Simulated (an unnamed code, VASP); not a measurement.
# Two plane-wave programs on CdF2

File INCAR:

```
SYSTEM = CdF2
ALGO = Normal
DIPOL = 0.5 0.5 0.319
EDIFF = 1E-7
ENCUT = 520
GGA = PE
GGA_COMPAT = .False.
IDIPOL = 3
ISIF = 2
ISMEAR = 0
LASPH = .True.
LCHARG = .False.
LDIPOL = .True.
LORBIT = 11
LORBMOM = .True.
LREAL = .False.
LSORBIT = .True.
LWAVE = .False.
MAGMOM = 0 0 0 0 0 0 0 0 0
NBANDS = 39
NELM = 150
PREC = Accurate
SIGMA = 0.01
```

KPOINTS

```
k-points
0
Gamma
  12 12 1
  0 0 0
```

File POSCAR:

```
CdF2
1.0
    3.5041806300      0.0000000000      0.0000000000
   -1.7520903150      3.0347094450      0.0000000000
    0.0000000000      0.0000000000     28.2548392816
Cd F
1 2
Direct
    0.0000000000      0.0000000000      0.3185295061
    0.3333333333      0.6666666667      0.3531646057
    0.6666666667      0.3333333333      0.2838944065
```

Input for the unnamed code:

```yaml
crystal:
  lattice:
    - [3.50418063, 0.0, 0.0]
    - [-1.752090315, 3.034709445, 0.0]
    - [0.0, 0.0, 28.2548392816]
  atoms:
    - { symbol: Cd, position: [0.0, 0.0, 0.3185295061] }
    - { symbol: F, position: [0.3333333333, 0.6666666667, 0.3531646057] }
    - { symbol: F, position: [0.6666666667, 0.3333333333, 0.2838944065] }
  periodic: [true, true, false]
kpoints:
  mp_grid: { grid: [12, 12, 1] }
  band_path:
    path: [[0.0, 0.0, 0.0], [0.5, 0.0, 0.0], [0.3333333333, 0.3333333333, 0.0]]
    npoints: 1
hamiltonian:
  xc: pbe
scf:
  occupations: { method: fixed }
  n_extra_bands: 8
magnetization:
  noncollinear: true
  spin_orbit: true
output:
  forces: true
  stress: true
  eigenvalues: true
```

Alike in both runs: task single point; functional PBE; k mesh 12 × 12 × 1; non-collinear spin, spin-orbit coupling.

|  | VASP | unnamed code |
| --- | --- | --- |
| version | VASP 6.6.1 | unnamed code |
| potentials or method | VASP PAW PBE potentials, release 64 (Cd, F) | plane waves, PAW |
| plane-wave cutoff (eV) | 520 | 420 |
| occupations | gaussian, width 0.01 eV | fixed |
| valence electrons in the cell | 26 | 34 |

```csv
,VASP,unnamed code,unnamed code less VASP
rms of the force components (eV/Å),0.174,0.137,-0.0370
net moment per atom (μB),0.00,0.00,0.000
```

Atom by atom the forces differ by 0.037 eV/Å (rms over components). VASP's potentials hold 26 valence electrons a cell and the unnamed code's 34, so a difference there can come from the potentials and not from the codes.

Run times:

- unnamed code: 13 s of wall time on 1 NVIDIA H100 GPU, with 2 threads of an AMD EPYC 7R13 (Zen 3).

Each run was timed once on a shared host, so it is rough. A time includes anything else that the run computed. The unnamed code was a development build.
